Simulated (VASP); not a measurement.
GaP:

```
Ga P
1.0
     0.00000    2.72525    2.72525
     2.72525    0.00000    2.72525
     2.72525    2.72525    0.00000
Ga P
1 1
Direct
  0.00000 0.00000 0.00000
  0.25000 0.25000 0.25000
```

- Program: VASP 6.6.1
- Task: relaxation of cell and atoms
- Functional: RPBE
- Potentials or basis: VASP PAW PBE potentials, release 64 (Ga_d, P)
- Cutoff: 500 eV
- k mesh: 6 × 6 × 6
- Occupations: gaussian, width 0.01 eV
- Spin: no spin polarisation

At the start: pressure 4.5 GPa; volume 20.24 Å³/atom.

Question: Where does the relaxation end?

Answer: Over 3 steps the energy falls by 15.5 meV/atom and the volume is 21.40 Å³/atom (+5.7 %); space group F-43m (No. 216, to 0.1 Å) before and after.

The path:
| step | energy change (eV) | largest force (eV/Å) | pressure (GPa) | volume (Å³) |
| --- | --- | --- | --- | --- |
| 1 | 0.0000 | 0.0000 | 4.53 | 40.48 |
| 2 | -0.0248 | 0.0000 | -1.72 | 43.93 |
| 3 | -0.0311 | 0.0000 | -0.01 | 42.80 |

Final structure:
```cif
data_structure
_symmetry_space_group_name_H-M 'P 1'
_symmetry_Int_Tables_number 1
_cell_length_a 3.9262
_cell_length_b 3.9262
_cell_length_c 3.9262
_cell_angle_alpha 60.000
_cell_angle_beta 60.000
_cell_angle_gamma 60.000
_cell_volume 42.80
loop_
_atom_site_label
_atom_site_type_symbol
_atom_site_fract_x
_atom_site_fract_y
_atom_site_fract_z
_atom_site_occupancy
Ga1 Ga 0.00000 0.00000 0.00000 1
P1 P 0.25000 0.25000 0.25000 1
```

Caveat: the PAW data sets were made with another functional, which shifts forces and pressure a little.

Timing: the RPBE cell relaxation behind this (2 atoms in its input) took 24 s of wall time on one MPI rank of Intel Xeon 8481C. Command: `mpirun -np 1 vasp_std > vasp.out`. The host was shared with other jobs.
